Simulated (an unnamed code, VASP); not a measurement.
**One calculation of Mg, two programs**

INCAR

```
SYSTEM = Mg
  PREC = Accurate
  ENCUT = 600
  EDIFF = 1E-7
  ISMEAR = 0
  SIGMA = 0.1
  LREAL = .False.
  LASPH = .True.
  NELM = 120
  ALGO = Normal
  ISIF = 3
  LWAVE = .False.
  LCHARG = .False.
  GGA = PE
  IBRION = 2
  NSW = 90
  EDIFFG = -0.04
  GGA_COMPAT = .False.
  NELMIN = 4
```

Contents of KPOINTS:

```
regular mesh
0
Gamma
  6 6 6
  0 0 0
```

File POSCAR:

```
Mg
1.0
    0.0000000000      3.1773615200      3.1773615200
    3.1773615200      0.0000000000      3.1773615200
    3.1773615200      3.1773615200      0.0000000000
Mg
3
Direct
    0.2500000000      0.2500000000      0.2500000000
    0.7500000000      0.7500000000      0.7500000000
    0.5000000000      0.5000000000      0.5000000000
```

Input for the unnamed code:

```yaml
crystal:
  lattice:
    - [0.0, 3.17736152, 3.17736152]
    - [3.17736152, 0.0, 3.17736152]
    - [3.17736152, 3.17736152, 0.0]
  atoms:
    - { symbol: Mg, position: [0.25, 0.25, 0.25] }
    - { symbol: Mg, position: [0.75, 0.75, 0.75] }
    - { symbol: Mg, position: [0.5, 0.5, 0.5] }
basis:
  ecutwfc: 420
kpoints:
  mp_grid: { grid: [6, 6, 6] }
hamiltonian:
  xc: pbe
scf:
  occupations: { method: gaussian, width: 0.1 }
  lower_state_search: "off"
output:
  forces: true
  stress: true
  eigenvalues: true
relax:
  adjacent_minimum: "off"
  f_tol: 0.04
  max_steps: 70
  cell: { stress_tol: 0.4 }
```

Alike in both runs: task relaxation of cell and atoms; functional PBE; k mesh 6 × 6 × 6; occupations gaussian, width 0.1 eV; no spin polarisation.

|  | VASP | unnamed code |
| --- | --- | --- |
| version | VASP 6.6.1 | unnamed code |
| potentials or method | VASP PAW PBE potentials, release 64 (Mg), cutoff 600 eV | scalar-relativistic, plane waves, PAW |
| valence electrons in the cell | 6 | 30 |

```tsv
	VASP	unnamed code	unnamed code less VASP
gap on the k mesh at the Fermi level, each at its own relaxed structure (eV)	none	none	-
relaxed volume (Å³/atom)	28.10	27.88	-0.226
relaxed cell length with the largest relative difference (Å)	4.922	4.909	-0.0132
```

A gap of «none» marks a metal or a gap that the smearing closes. VASP's potentials hold 6 valence electrons a cell and the unnamed code's 30, so a difference there can come from the potentials and not from the codes.

Noted on VASP's run: the volume moved by over 15 %.

Cost of the runs:

- unnamed code: 5.5 s of wall time on 1 thread of an Arm Neoverse V2, started by `dft run input.yaml --threads 1 --pin off --max-ram 2560MiB --backend cpu --events-out ev --progress --plain --runs-dir out`.

Each time is that of a single run on a shared host, so it is rough. The unnamed code's time covers its whole relaxation, of 5 steps. The unnamed code was a development build. These times show the scale of the cost.
